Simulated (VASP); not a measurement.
Input of a VASP 6.6.1 run:

The input INCAR:

```
ALGO = Normal
EDIFF = 1E-6
ENCUT = 520
ISIF = 2
ISMEAR = 0
LASPH = True
LCHARG = False
LREAL = False
LWAVE = False
NBANDS = 19
NELM = 100
PREC = Accurate
SIGMA = 0.05
```

File KPOINTS:

```
k-points
0
Gamma
  8 8 8
```

File POSCAR:

```
CaF2
1.0
    0.0000000000      2.8405000000      2.9497500000
    2.8405000000      0.0000000000      2.9497500000
    2.8405000000      2.8405000000      0.0000000000
Ca F
1 2
Direct
    0.0000000000      0.0000000000      0.0000000000
    0.2500000000      0.2500000000      0.2500000000
    0.7500000000      0.7500000000      0.7500000000
```

Potentials or basis: VASP PAW LDA potentials, release 64 (Ca_sv, F).

Launch:

```console
$ cat potpaw_LDA.64/Ca_sv/POTCAR potpaw_LDA.64/F/POTCAR > POTCAR
$ mpirun -np 1 vasp_std > vasp.out
```

(1) Predict the band gap on the k mesh.

(2) Estimate the pressure.

Results:

(1) 5.97 eV, indirect (least direct gap 6.19 eV).

(2) -13.8 GPa.

Caveat: the cell differs from its parent crystal (strain +0.040 along x and y, +0.080 along z).

Timing: the LDA single point behind this (3 atoms in its input) took 26 s of wall time on one MPI rank of Intel Xeon 6975P-C (Granite Rapids). The host was shared with other jobs.
